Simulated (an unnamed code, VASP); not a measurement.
# Hg: VASP beside the unnamed code

INCAR

```
SYSTEM = Hg
PREC = Accurate
ENCUT = 520
EDIFF = 1E-8
ISMEAR = -1
SIGMA = 0.05
LREAL = .False.
LASPH = .True.
NELM = 100
ALGO = Normal
ISIF = 2
LWAVE = .False.
LCHARG = .False.
GGA = PS
LEFG = .True.
NBANDS = 25
```

File KPOINTS:

```
Automatic mesh
0
Gamma
  8 8 9
  0 0 0
```

POSCAR

```
Hg
1.0
    4.5400020208      0.0454000202      0.0454000202
   -2.2306834396      3.9090570731      0.0166175607
    0.0387000000      0.0387000000      3.8700000000
Hg
3
Direct
    0.3333333333      0.6666666667      0.5000000000
    0.0000000000      0.0000000000      0.0000000000
    0.6666666667      0.3333333333      0.5000000000
```

Input for the unnamed code:

```yaml
crystal:
  lattice:
    - [4.5400020208, 0.0454000202, 0.0454000202]
    - [-2.2306834396, 3.9090570731, 0.0166175607]
    - [0.0387, 0.0387, 3.87]
  atoms:
    - { symbol: Hg, position: [0.3333333333, 0.6666666667, 0.5] }
    - { symbol: Hg, position: [0.0, 0.0, 0.0] }
    - { symbol: Hg, position: [0.6666666667, 0.3333333333, 0.5] }
kpoints:
  mp_grid: { grid: [8, 8, 9] }
scf:
  occupations: { method: fermi_dirac, width: 0.05 }
hamiltonian:
  xc: pbesol
  pseudopotentials: { kind: all_electron, datasets: crystal }
output:
  forces: true
  stress: true
  eigenvalues: true
  efg: { contact_densities: true }
```

Change from the starting cell: equal xy, yz and zx shear strains of +2 %, crystal datasets.

Alike in both runs: task electric field gradients; functional PBEsol; k mesh 8 × 8 × 9; occupations fermi-dirac, width 0.05 eV; no spin polarisation.

|  | VASP | unnamed code |
| --- | --- | --- |
| version | VASP 6.6.1 | unnamed code |
| potentials or method | VASP PAW PBE potentials, release 64 (Hg), cutoff 520 eV | all-electron PAW with datasets made for the crystal, scalar-relativistic |

```tsv
	VASP	unnamed code	unnamed code less VASP
pressure (GPa)	8.7	7.9	-0.83
traceless stress, the component that is largest in VASP (GPa)	-8.86	-8.28	+0.579
rms of the force components (eV/Å)	0.157	0.148	-0.0090
size of Vzz on the site where it differs most (V/Å²)	337.1	254.8	-82.33
```

VASP's potentials were made for PBE, not for PBEsol. Atom by atom the forces differ by 0.009 eV/Å (rms over components). The unnamed code ran all-electron here, and VASP with PAW potentials.

Neither program's run includes spin-orbit coupling.

Run times:

- unnamed code: 19 s of wall time on 1 thread of an AMD EPYC 9R45 (Zen 5), started by `dft run input.yaml --threads 1 --pin off --max-ram 4096MiB --backend cpu --events-out ev --progress --plain --runs-dir out`.

Each time is that of a single run on a shared host, so it is rough. A run may also have computed things that aren't shown. The unnamed code was a development build.
